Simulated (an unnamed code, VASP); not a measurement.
## Two plane-wave programs on CdS

File INCAR:

```
SYSTEM = CdS
  ALGO = Normal
  EDIFF = 1E-7
  EDIFFG = -0.002
  ENCUT = 600
  IBRION = 2
  ISIF = 3
  ISMEAR = 0
  LASPH = .True.
  LCHARG = .False.
  LREAL = .False.
  LWAVE = .False.
  NELM = 60
  NSW = 100
  PREC = Accurate
  SIGMA = 0.02
```

KPOINTS

```
k-points
0
Gamma
  9 9 4
  0 0 0
```

POSCAR

```
CdS
1.0
    4.1688381000      0.0000000000      0.0000000000
   -2.0844190500      3.6103197000      0.0000000000
    0.0000000000      0.0000000000      6.7796174100
Cd S
2 2
Direct
    0.6666666700      0.3333333300      0.5002243700
    0.3333333300      0.6666666700      0.0002243700
    0.6666666700      0.3333333300      0.8767756300
    0.3333333300      0.6666666700      0.3767756300
```

Input for the unnamed code:

```yaml
crystal:
  lattice:
    - [4.1688381, 0.0, 0.0]
    - [-2.08441905, 3.6103197, 0.0]
    - [0.0, 0.0, 6.77961741]
  atoms:
    - { symbol: Cd, position: [0.66666667, 0.33333333, 0.50022437] }
    - { symbol: Cd, position: [0.33333333, 0.66666667, 0.00022437] }
    - { symbol: S, position: [0.66666667, 0.33333333, 0.87677563] }
    - { symbol: S, position: [0.33333333, 0.66666667, 0.37677563] }
basis:
  ecutwfc: 600.0
kpoints:
  mp_grid: { grid: [9, 9, 4] }
hamiltonian:
  xc: lda
  pseudopotentials: { kind: paw, paw: { folder: soft_1 } }
scf:
  occupations: { method: gaussian, width: 0.02 }
output:
  forces: true
  stress: true
  eigenvalues: true
  write_density: true
  write_potential: true
  elf: true
  volumetric_format: npy
relax:
  adjacent_minimum: "off"
  f_tol: 0.002
  max_steps: 80
  cell: { stress_tol: 0.02 }
```

Alike in both runs: task relaxation of cell and atoms; functional LDA; k mesh 9 × 9 × 4; occupations gaussian, width 0.02 eV; no spin polarisation.

```csv
,VASP,unnamed code
version,VASP 6.6.1,unnamed code
potentials or method,"VASP PAW LDA potentials, release 64 (Cd, S), cutoff 600 eV","scalar-relativistic, plane waves, PAW"
valence electrons in the cell,36,52
```

```csv
,VASP,unnamed code,unnamed code less VASP
"gap on the k mesh at the Fermi level, each at its own relaxed structure (eV)",1.04,1.03,-0.013
relaxed volume (Å³/atom),24.03,23.85,-0.179
relaxed cell length with the largest relative difference (Å),4.085,4.074,-0.0109
```

LDA's correlation is that of Perdew and Zunger in VASP and of Perdew and Wang (1992) in the unnamed code. VASP's potentials hold 36 valence electrons a cell and the unnamed code's 52, so a difference there can come from the potentials and not from the codes.

Run times:

|  | unnamed code | VASP |
| --- | --- | --- |
| wall time | 64 s | not given |
| run on | 2 threads | 1 core |
| processor | Intel Xeon Platinum 8259CL (Skylake/Cascade Lake) | Intel Xeon 6975P-C (Granite Rapids) |
| launch command | `dft run input.yaml --threads 2 --pin off --max-ram 6144MiB --backend cpu --events-out ev --progress --plain --runs-dir out` | `mpirun -np 1 vasp_std > vasp.out` |

Each time is that of a single run on a host shared with other jobs, which can slow it. The unnamed code's time covers its whole relaxation, of 6 steps. The unnamed code was a development build. These times show the scale of the cost.
